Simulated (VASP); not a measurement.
Input of a VASP 6.6.1 run:

Contents of INCAR:

```
ALGO     = Normal         # electronic algorithm
EDIFF    = 1E-6           # SCF threshold, eV
ENCUT    = 600            # plane-wave cutoff, eV
GGA      = PE             # functional
GGA_COMPAT= False        
ISIF     = 2              # what is computed and relaxed
ISMEAR   = 0              # smearing method
LASPH    = True           # aspherical terms in the spheres
LCHARG   = True           # write CHGCAR
LELF     = True           # ELF
LREAL    = False          # projectors in reciprocal space
LVHAR    = True         
LWAVE    = False          # write WAVECAR
NBANDS   = 23             # bands
NELM     = 120            # most SCF steps
PREC     = Accurate       # precision mode
SIGMA    = 0.2            # smearing width, eV
```

File KPOINTS:

```
k-points
0
Gamma
  3 3 3
```

File POSCAR:

```
Al7N
1.0
    5.5598808794      0.0000000000      0.0000000000
   -2.7799404397      4.8149980836      0.0000000000
    0.0000000000      0.0000000000      4.6701705445
Al N
7 1
Direct
    0.1664459826      0.3328919652      0.5000000000
    0.6671080348      0.8335540174      0.5000000000
    0.1664459826      0.8335540174      0.5000000000
    0.8273613939      0.1726386061      0.0000000000
    0.3452772123      0.1726386061      0.0000000000
    0.8273613939      0.6547227877      0.0000000000
    0.3333333333      0.6666666667      0.0000000000
    0.6666666667      0.3333333333      0.5000000000
```

Potentials or basis: VASP PAW PBE potentials, release 64 (Al, N).

Command:

```sh
$ cat potpaw_PBE.64/Al/POTCAR potpaw_PBE.64/N/POTCAR > POTCAR
$ mpirun -np 1 vasp_std > vasp.out
```

Q: Predict the band gap on the k mesh.

A: Zero (bands 13 and 14 overlap by 2.29 eV).

Q: Estimate the pressure.

A: -0.4 GPa.

Stress tensor (GPa, compression positive):
```
-0.80  0.00  0.00
 0.00 -0.80  0.00
 0.00  0.00  0.33
```

Caveat: the k points lie up to 0.45 Å⁻¹ apart, too coarse for converged energies and pressures of a metal.

The PBE single point behind this (8 atoms in its input) took 28 s of wall time on one MPI rank of Intel Xeon 8481C. The host was shared with other jobs.
